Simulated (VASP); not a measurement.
Here is a VASP 6.6.1 calculation.

File INCAR:

```
SYSTEM = TiHg
  PREC = Accurate
  ENCUT = 400
  EDIFF = 1E-8
  ISMEAR = -1
  SIGMA = 0.08
  LREAL = .False.
  LASPH = .True.
  NELM = 120
  ALGO = Normal
  ISIF = 2
  LWAVE = .False.
  LCHARG = .False.
  GGA = CA
  LEFG = .True.
  NBANDS = 19
  GGA_COMPAT = .False.
```

The input KPOINTS:

```
Automatic mesh
0
Gamma
  14 14 10
  0 0 0
```

Contents of POSCAR:

```
TiHg
1.0
    3.0390900000      0.0000000000      0.0000000000
    0.0000000000      3.0390900000      0.0000000000
    0.0000000000      0.0000000000      4.0410000000
Ti Hg
1 1
Direct
    0.5000000000      0.5000000000      0.5000000000
    0.0000000000      0.0000000000      0.0000000000
```

Potentials or basis: VASP PAW LDA potentials, release 64 (Ti_sv, Hg).

The run is started by

```console
$ cat potpaw_LDA.64/Ti_sv/POTCAR potpaw_LDA.64/Hg/POTCAR > POTCAR
$ mpirun -np 1 vasp_std > vasp.out
```

**Question.** Estimate the pressure.

**Answer.** -8.0 GPa.

**Question.** Predict the band gap on the k mesh.

**Answer.** Zero (bands 12 and 13 overlap by 1.05 eV).

Stress tensor (GPa, compression positive):
```
-8.28  0.00  0.00
 0.00 -8.28  0.00
 0.00  0.00 -7.37
```

Caveat: the cell differs from its parent crystal (equal xx and yy strain of +1 %); the cell stands under tension; without QUAD_EFG the Cq values of the log hold for a quadrupole moment of 1 mb, not for the nuclei; spin-orbit coupling is left out, which moves the levels of the heavy elements.

Time and hardware: the VASP run behind this (2 atoms in its input) needed 69 s on one MPI rank of Intel Xeon 8481C. The host was shared with other jobs, which can slow a run.
